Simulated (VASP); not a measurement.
# Ag in VASP: notebook

Ag is run at these levels: PBE; tasks: single point.

Everything below comes from runs of VASP 6.6.1. Logs are shortened: lines on timing, memory, paths and dates and some standing lists are left out, and cuts for length are marked.

### Step 1. The cell of the first run

The cell holds a slab with vacuum, 28 atoms: a = 8.803 Å, b = 8.803 Å, c = 16.150 Å, α = 90.00°, β = 90.00°, γ = 90.00°.

### Step 2. Single point, PBE

The input, INCAR:

```
PREC     = Accurate       # precision mode
ENCUT    = 520            # plane-wave cutoff, eV
EDIFF    = 1E-6           # SCF threshold, eV
ISMEAR   = 0              # smearing method
SIGMA    = 0.1            # smearing width, eV
LREAL    = Auto         
LASPH    = True           # aspherical terms in the spheres
NELM     = 100            # most SCF steps
ALGO     = Normal         # electronic algorithm
ISIF     = 2              # what is computed and relaxed
LWAVE    = False          # write WAVECAR
LCHARG   = False          # write CHGCAR
GGA      = PE             # functional
NBANDS   = 174            # bands
LUSENCCL = False
```

The input, KPOINTS:

```
Automatic mesh
0
Gamma
  3 3 1
```

The input, POSCAR:

```
Ag
1.0
    8.8034794258      0.0000000000      0.0000000000
    0.0000000000      8.8034794258      0.0000000000
    0.0000000000      0.0000000000     16.1500000000
Ag
28
Direct
    0.0000000000      0.0000000000      0.3715170279
    0.3333333172      0.0000000000      0.3715170279
    0.6666666344      0.0000000000      0.3715170279
    0.0000000000      0.3333333172      0.3715170279
    0.3333333172      0.3333333172      0.3715170279
    0.6666666344      0.3333333172      0.3715170279
    0.0000000000      0.6666666344      0.3715170279
    0.3333333172      0.6666666344      0.3715170279
    0.6666666344      0.6666666344      0.3715170279
    0.1682382531      0.1666677377      0.4965601238
    0.5017742175      0.1666676241      0.4963583901
    0.8378910932      0.1666669426      0.4990479876
    0.1667569070      0.4983275121      0.4967617337
    0.5011508276      0.4991668393      0.4961071827
    0.8358922244      0.4981264552      0.4983211146
    0.1667564526      0.8350083694      0.4967626006
    0.5011486694      0.8341699509      0.4961088545
    0.8358901798      0.8352047690      0.4983200619
    0.0086190921      0.0023826943      0.6286117647
    0.3407786689     -0.0066546416      0.6218713313
    0.6704784227      0.0010694635      0.6236045820
    0.0086285202      0.3309472152      0.6286155418
    0.3407853707      0.3399994315      0.6218687307
    0.6704820577      0.3322632857      0.6236054489
    0.0016971699      0.6666652713      0.6222924458
    0.3330257116      0.6666708373      0.6220491641
    0.6661738747      0.6666656121      0.6211306502
    0.2491159340      0.1666882978      0.7501739319
```

Potentials or basis: VASP PAW PBE potentials, release 64 (Ag).

Started as:

```console
$ cat potpaw_PBE.64/Ag/POTCAR > POTCAR
$ mpirun -np 1 vasp_std > vasp.out
```

OUTCAR:

```text
PREC = Accurate
   ENCUT = 520
   EDIFF = 1E-6
   ISMEAR = 0
   LREAL = Auto
   LASPH = True
   NELM = 100
   ISIF = 2
   GGA = PE

 ion  position               nearest neighbor table
   1  0.000  0.000  0.372-  16 2.89  18 2.90  10 2.90  12 2.90   2 2.93   4 2.93   3 2.93   7 2.93

   2  0.333  0.000  0.372-  10 2.89  16 2.89  17 2.89  11 2.90   3 2.93   5 2.93   1 2.93   8 2.93

   3  0.667  0.000  0.372-  17 2.88  11 2.89  18 2.92   6 2.93   2 2.93   9 2.93   1 2.93  12 2.94

   4  0.000  0.333  0.372-  13 2.89  15 2.90  10 2.90  12 2.90   5 2.93   7 2.93   1 2.93   6 2.93

   5  0.333  0.333  0.372-  10 2.89  13 2.89  14 2.89  11 2.90   2 2.93   4 2.93   6 2.93   8 2.93

   6  0.667  0.333  0.372-  14 2.88  11 2.89  15 2.92   3 2.93   5 2.93   9 2.93   4 2.93  12 2.94
[... 37 lines left out ...]
  25  0.002  0.667  0.622-  15 2.89  18 2.89  13 2.90  16 2.90  26 2.92  27 2.95  19 2.96  22 2.96

  26  0.333  0.667  0.622-  23 2.88  20 2.88  16 2.90  13 2.90  17 2.92  14 2.92  25 2.92  27 2.93

  27  0.666  0.667  0.621-  14 2.89  17 2.89  15 2.89  18 2.89  26 2.93  24 2.94  21 2.94  25 2.95

  28  0.249  0.167  0.750-  23 2.70  20 2.70  22 3.23  19 3.23

  LATTYP: Found a simple tetragonal cell.
 ALAT       =     8.8034794258
 C/A-ratio  =     1.8345019303

  Lattice vectors:

 A1 = (   8.8034794258,   0.0000000000,   0.0000000000)
 A2 = (   0.0000000000,   8.8034794258,   0.0000000000)
 A3 = (   0.0000000000,   0.0000000000,  16.1500000000)

Analysis of symmetry for initial positions (statically):
=====================================================================
 Subroutine PRICEL returns:
 Original cell was already a primitive cell.

 Routine SETGRP: Setting up the symmetry group for a
 simple tetragonal supercell.

 Subroutine GETGRP returns: Found  1 space group operations
 (whereof  1 operations were pure point group operations)
 out of a pool of 16 trial point group operations.

The static configuration has the point symmetry C_1 .

Analysis of symmetry for dynamics (positions and initial velocities):
=====================================================================
 Subroutine PRICEL returns:
 Original cell was already a primitive cell.

 Routine SETGRP: Setting up the symmetry group for a
 simple tetragonal supercell.

 Subroutine GETGRP returns: Found  1 space group operations
 (whereof  1 operations were pure point group operations)
 out of a pool of 16 trial point group operations.

The dynamic configuration has the point symmetry C_1 .

 Subroutine INISYM returns: Found  1 space group operations
 (whereof  1 operations are pure point group operations),
 and found     1 'primitive' translations

----------------------------------------------------------------------------------------

                                     Primitive cell

  volume of cell :    1251.6452

  direct lattice vectors                    reciprocal lattice vectors
     8.803479426  0.000000000  0.000000000     0.113591451  0.000000000  0.000000000
     0.000000000  8.803479426  0.000000000     0.000000000  0.113591451  0.000000000
     0.000000000  0.000000000 16.150000000     0.000000000  0.000000000  0.061919505

  length of vectors
     8.803479426  8.803479426 16.150000000     0.113591451  0.113591451  0.061919505

  position of ions in fractional coordinates (direct lattice)
     0.000000000  0.000000000  0.371517028
     0.333333317  0.000000000  0.371517028
     0.666666634  0.000000000  0.371517028
     0.000000000  0.333333317  0.371517028
     0.333333317  0.333333317  0.371517028
     0.666666634  0.333333317  0.371517028
[... 20 lines left out ...]
     0.666173875  0.666665612  0.621130650
     0.249115934  0.166688298  0.750173932

  ion indices of the primitive-cell ions
   primitive index   ion index
                 1           1
                 2           2
                 3           3
                 4           4
                 5           5
                 6           6
[... 20 lines left out ...]
                27          27
                28          28

----------------------------------------------------------------------------------------

 KPOINTS: Automatic mesh

Automatic generation of k-mesh.
 Grid dimensions read from file:
 generate k-points for:    3    3    1

 Generating k-lattice:

  Cartesian coordinates                     Fractional coordinates (reciprocal lattice)
     0.037863817  0.000000000  0.000000000     0.333333333  0.000000000  0.000000000
     0.000000000  0.037863817  0.000000000     0.000000000  0.333333333  0.000000000
     0.000000000  0.000000000  0.061919505     0.000000000  0.000000000  1.000000000

  Length of vectors
     0.037863817  0.037863817  0.061919505

  Shift w.r.t. Gamma in fractional coordinates (k-lattice)
     0.000000000  0.000000000  0.000000000

 Subroutine IBZKPT returns following result:
 ===========================================

 Found      5 irreducible k-points:

 Following reciprocal coordinates:
            Coordinates               Weight
  0.000000  0.000000  0.000000      1.000000
  0.333333  0.000000  0.000000      2.000000
  0.000000  0.333333  0.000000      2.000000
  0.333333  0.333333  0.000000      2.000000
 -0.333333  0.333333  0.000000      2.000000
   k-points           NKPTS =      5   k-points in BZ     NKDIM =      5   number of bands    NBANDS=    174
   number of dos      NEDOS =    301   number of ions     NIONS =     28
   total plane-waves  NPLWV = 588000
   dimension x,y,z NGX =    70 NGY =   70 NGZ =  120
   dimension x,y,z NGXF=   140 NGYF=  140 NGZF=  240
   ions per type =              28
   NGX,Y,Z   is equivalent  to a cutoff of  13.22, 13.22, 12.35 a.u.
   NGXF,Y,Z  is equivalent  to a cutoff of  26.44, 26.44, 24.71 a.u.
 SYSTEM =  unknown system
   PREC   = accura    normal or accurate (medium, high low for compatibility)
   ISTART =      0    job   : 0-new  1-cont  2-samecut
   ICHARG =      2    charge: 1-file 2-atom 10-const
   ISPIN  =      1    spin polarized calculation?
   LNONCOLLINEAR =      F non collinear calculations
   LSORBIT =      F    spin-orbit coupling
   LASPH  =      T    aspherical Exc in radial PAW
   ENCUT  =  520.0 eV  38.22 Ry    6.18 a.u.  16.37 16.37 30.03*2*pi/ulx,y,z
   NELM   =    100;   NELMIN=  2; NELMDL= -5     # of ELM steps
   EDIFF  = 0.1E-05   stopping-criterion for ELM
   LREAL  =      T    real-space projection
   EDIFFG = 0.1E-04   stopping-criterion for IOM
   NSW    =      0    number of steps for IOM
   IBRION =     -1    ionic relax: 0-MD 1-quasi-New 2-CG
   NFREE  =      0    steps in history (QN), initial steepest desc. (CG)
   ISIF   =      2    stress and relaxation
   ISYM   =      2    0-nonsym 1-usesym 2-fastsym
   POTIM  = 0.5000    time-step for ionic-motion
   TEBEG  =    0.0;   TEEND  =   0.0 temperature during run
   PSTRESS=    0.0 pullay stress
   NELECT =     308.0000    total number of electrons
   NUPDOWN=      -1.0000    fix difference up-down
   EMIN   =  10.00;   EMAX   =-10.00  energy-range for DOS
   EFERMI =   0.00;   METHOD = LEGACY
   ISMEAR =     0;   SIGMA  =   0.10  broadening in eV -4-tet -1-fermi 0-gaus
   EFERMI_NEDOS =   21; number of points for ismear=-14 and -15
   IALGO  =     38    algorithm
   IMIX   =      4    mixing-type and parameters
     AMIX     =   0.40;   BMIX     =  1.00
     AMIX_MAG =   1.60;   BMIX_MAG =  1.00
  volume/ion in A,a.u.               =      44.70       301.66
  Fermi-wavevector in a.u.,A,eV,Ry     =   1.025883  1.938638 14.319271  1.052437
  Thomas-Fermi vector in A             =   2.159747
   LORBIT       =      0    0 simple, 1 ext, 2 COOP (PROOUT), +10 PAW based schemes
   GGA     = PE    functional components
   LHFCALC =     F    Hartree Fock is set to
   AEXX    =    0.0000 exact exchange contribution
   IVDW    =     0    specifies the selected vdW correction
   LEPSILON=     F    determine dielectric tensor
   LRPA    =     F    only Hartree local field effects (RPA)
 non-spin polarized calculation
 Gauss-broadening in eV      SIGMA  =   0.10
  energy-cutoff  :      520.00
  volume of cell :     1251.65
 maximum number of plane-waves:     33721
 NGX is ok and might be reduce to    70

 number of electron     307.9999983 magnetization

 Free energy of the ion-electron system (eV)
  ---------------------------------------------------
  ext. energy  EPLUGINS =         0.00000000
  ---------------------------------------------------
  free energy    TOTEN  =       -67.71473157 eV

  energy without entropy =      -67.69398889  energy(sigma->0) =      -67.70436023

 E-fermi :   0.6747     XC(G=0):  -5.8506

 val. band max:        0.6292999590   @ k =   0.3333   0.0000   0.0000
 cond. band min:       0.8707092515   @ k =   0.3333   0.0000   0.0000
 fundamental gap:      0.2414092924
 Fermi energy:         0.6747407705

 k-point     1 :       0.0000    0.0000    0.0000
  band No.  band energies     occupation
      1      -6.0833      2.00000
      2      -5.1838      2.00000
      3      -5.1779      2.00000
      4      -5.1706      2.00000
      5      -5.1578      2.00000
      6      -5.1208      2.00000
[... 158 lines left out ...]
    165       3.0558      0.00000
    166       3.9016      0.00000

 k-point     2 :       0.3333    0.0000    0.0000
  band No.  band energies     occupation
      1      -5.8636      2.00000
      2      -5.3818      2.00000
      3      -5.1285      2.00000
      4      -5.1183      2.00000
      5      -5.0636      2.00000
      6      -5.0079      2.00000
[... 158 lines left out ...]
    165       3.2008      0.00000
    166       3.2887      0.00000

 k-point     3 :       0.0000    0.3333    0.0000
  band No.  band energies     occupation
      1      -5.8628      2.00000
      2      -5.3844      2.00000
      3      -5.1294      2.00000
      4      -5.1045      2.00000
      5      -5.0625      2.00000
      6      -5.0111      2.00000
[... 158 lines left out ...]
    165       3.1851      0.00000
    166       3.2799      0.00000

 k-point     4 :       0.3333    0.3333    0.0000
  band No.  band energies     occupation
      1      -5.6421      2.00000
      2      -5.1999      2.00000
      3      -5.1757      2.00000
      4      -5.1624      2.00000
      5      -5.0290      2.00000
      6      -4.9997      2.00000
[... 158 lines left out ...]
    165       2.5678      0.00000
    166       2.5819      0.00000

 k-point     5 :      -0.3333    0.3333    0.0000
  band No.  band energies     occupation
      1      -5.6421      2.00000
      2      -5.1999      2.00000
      3      -5.1757      2.00000
      4      -5.1624      2.00000
      5      -5.0290      2.00000
      6      -4.9997      2.00000
[... 158 lines left out ...]
    165       2.5678      0.00000
    166       2.5819      0.00000
 [bands above 166 left out]

------------------------ aborting loop because EDIFF is reached ----------------------------------------

  FORCE on cell =-STRESS in cart. coord.  units (eV):
  Direction    XX          YY          ZZ          XY          YZ          ZX
  --------------------------------------------------------------------------------------
  -------------------------------------------------------------------------------------
  Total       -9.3099591     -8.2837532     -0.9142529     -0.0036823     -0.0028804     -1.7729227
  in kB      -11.9172794    -10.6036773     -1.1702960     -0.0047136     -0.0036870     -2.2694424
  external PRESSURE =      -7.8970842 kB  Pullay stress =       0.0000000 kB

 VOLUME and BASIS-vectors are now :
 -----------------------------------------------------------------------------
  energy-cutoff  :      520.00
  volume of cell :     1251.65
      direct lattice vectors                 reciprocal lattice vectors
     8.803479426  0.000000000  0.000000000     0.113591451  0.000000000  0.000000000
     0.000000000  8.803479426  0.000000000     0.000000000  0.113591451  0.000000000
     0.000000000  0.000000000 16.150000000     0.000000000  0.000000000  0.061919505

 POSITION                                       TOTAL-FORCE (eV/Angst)
 -----------------------------------------------------------------------------------
      0.00000      0.00000      6.00000        -0.008360     -0.004638     -0.001652
      2.93449      0.00000      6.00000         0.025211     -0.007187     -0.021980
      5.86899      0.00000      6.00000         0.043259      0.007114      0.018425
      0.00000      2.93449      6.00000        -0.008353      0.003858      0.002027
      2.93449      2.93449      6.00000         0.022721      0.003936     -0.023355
      5.86899      2.93449      6.00000         0.045769     -0.010387      0.017015
[... 20 lines left out ...]
      5.86465      5.86898     10.03126         0.008186      0.003479     -0.009539
      2.19309      1.46744     12.11531        -0.467525     -0.001041     -0.093799
 -----------------------------------------------------------------------------------
    total drift:                                0.006825      0.006133     -0.017167

  FREE ENERGIE OF THE ION-ELECTRON SYSTEM (eV)
  ---------------------------------------------------
  free  energy   TOTEN  =       -67.7147315734 eV

  energy  without entropy=      -67.6939888867  energy(sigma->0) =      -67.70436023
```

Wall time 4 min (1 × NVIDIA H100 80GB with 1 thread of AMD EPYC 7R13 (Zen 3), shared host); peak memory 2.1 GiB.

What came out:

| Quantity | Value |
| --- | --- |
| Free energy | -67.7147 eV |
| Largest force | 0.477 eV/Å |
| Band gap on the k mesh | zero (bands 154 and 155 overlap by 1.11 eV) |

Forces on the atoms (eV/Å):
```
Ag  -0.008 -0.005 -0.002
Ag   0.025 -0.007 -0.022
Ag   0.043  0.007  0.018
Ag  -0.008  0.004  0.002
Ag   0.023  0.004 -0.023
Ag   0.046 -0.010  0.017
Ag  -0.011  0.000  0.042
Ag  -0.003  0.003 -0.011
Ag   0.050  0.003  0.069
Ag   0.010  0.001  0.004
Ag   0.007  0.001  0.001
Ag   0.025  0.000  0.001
Ag   0.002 -0.004  0.005
Ag   0.003  0.003  0.000
Ag   0.014 -0.003  0.003
Ag   0.005  0.003  0.006
Ag   0.003 -0.002  0.000
Ag   0.014  0.003  0.002
Ag   0.037  0.003  0.031
Ag   0.042 -0.005 -0.011
Ag   0.032 -0.003 -0.021
Ag   0.037 -0.004  0.031
Ag   0.042  0.005 -0.011
Ag   0.031  0.000 -0.021
Ag   0.003  0.000  0.001
Ag  -0.005  0.002 -0.007
Ag   0.008  0.003 -0.010
Ag  -0.468 -0.001 -0.094
```

Caveat: there is no dipole correction, which matters where the two faces differ.

### Step 3. Single point, PBE

The input, INCAR:

```
SYSTEM = Ag
PREC = Accurate ; ENCUT = 520
EDIFF = 1E-6 ; ISMEAR = 0
SIGMA = 0.1 ; LREAL = Auto
LASPH = .TRUE. ; NELM = 80
ALGO = Normal ; ISIF = 2
LWAVE = .FALSE. ; LCHARG = .TRUE.
GGA = PE ; LELF = .TRUE.
LVHAR = .TRUE. ; NBANDS = 174
LUSENCCL = .FALSE.
```

The input, KPOINTS:

```
regular mesh
0
G
  3 3 1
  0 0 0
```

The input, POSCAR:

```
Ag
1.0
    8.8034794258      0.0000000000      0.0000000000
    0.0000000000      8.8034794258      0.0000000000
    0.0000000000      0.0000000000     16.1500000000
Ag
28
Direct
    0.0000000000      0.0000000000      0.3715170279
    0.3333333172      0.0000000000      0.3715170279
    0.6666666344      0.0000000000      0.3715170279
    0.0000000000      0.3333333172      0.3715170279
    0.3333333172      0.3333333172      0.3715170279
    0.6666666344      0.3333333172      0.3715170279
    0.0000000000      0.6666666344      0.3715170279
    0.3333333172      0.6666666344      0.3715170279
    0.6666666344      0.6666666344      0.3715170279
    0.1648829888      0.1666676241      0.4963596285
    0.4984142960      0.1666677377      0.4965640248
    0.8287512979      0.1666669426      0.4990460681
    0.1655086506      0.4991692247      0.4961064396
    0.4999063197      0.4983237636      0.4967655728
    0.8307592540      0.4981241834      0.4983214241
    0.1655109224      0.8341675654      0.4961081734
    0.4999068876      0.8350121179      0.4967663777
    0.8307614122      0.8352069272      0.4983203715
   -0.0038446162      0.0010686684      0.6235987616
    0.3258437785     -0.0066504387      0.6218738080
    0.6580273230      0.0023814448      0.6286270588
   -0.0038484784      0.3322640809      0.6235996285
    0.3258367358      0.3399953422      0.6218711455
    0.6580175542      0.3309483511      0.6286308978
    0.0004859442      0.6666656121      0.6211292260
    0.3336401277      0.6666709509      0.6220493498
    0.6649665112      0.6666652713      0.6222974613
    0.4180810589      0.1666885250      0.7500717028
```

Potentials or basis: VASP PAW PBE potentials, release 64 (Ag).

Started as:

```console
$ cat potpaw_PBE.64/Ag/POTCAR > POTCAR
$ mpirun -np 1 vasp_std > vasp.out
```

Wall time 4.7 min (1 × NVIDIA H100 80GB with 1 thread of AMD EPYC 7R13 (Zen 3), shared host); peak memory 2.1 GiB.

The run converged. Its results:

- Free energy: -67.7171 eV
- Largest force: 0.479 eV/Å
- Band gap on the k mesh: zero (bands 154 and 155 overlap by 1.11 eV)

Forces in eV/Å, atoms in the order of the input:
```
Ag  -0.044  0.007  0.015
Ag  -0.026 -0.007 -0.021
Ag   0.008 -0.005  0.002
Ag  -0.044 -0.008  0.019
Ag  -0.029  0.004 -0.023
Ag   0.011  0.001  0.001
Ag  -0.048  0.000  0.071
Ag  -0.003  0.003 -0.011
Ag   0.013  0.003  0.040
Ag  -0.007  0.005  0.002
Ag  -0.010  0.000  0.001
Ag  -0.026  0.002  0.003
Ag  -0.006  0.003  0.000
Ag  -0.002 -0.003  0.002
Ag  -0.016 -0.003  0.001
Ag   0.000 -0.006  0.000
Ag  -0.003  0.002  0.004
Ag  -0.013  0.002  0.002
Ag  -0.031 -0.001 -0.021
Ag  -0.041 -0.005 -0.010
Ag  -0.036  0.002  0.031
Ag  -0.031  0.001 -0.023
Ag  -0.044  0.005 -0.010
Ag  -0.036 -0.006  0.031
Ag  -0.005  0.002 -0.010
Ag   0.000  0.002 -0.007
Ag  -0.001  0.001  0.003
Ag   0.469  0.001 -0.094
```

Levels at points of the mesh, in eV from the Fermi level:
```csv
k point,band 152,band 153,band 154,band 155,band 156,band 157,band 158,band 159
"(0.00, 0.00, 0.00)",-1.16,-1.14,-1.14,-0.87,0.37,0.90,0.91,0.98
```

Caveat: there is no dipole correction, which matters where the two faces differ.

The gap in the log of VASP goes by the Fermi energy; the results here count the filled bands.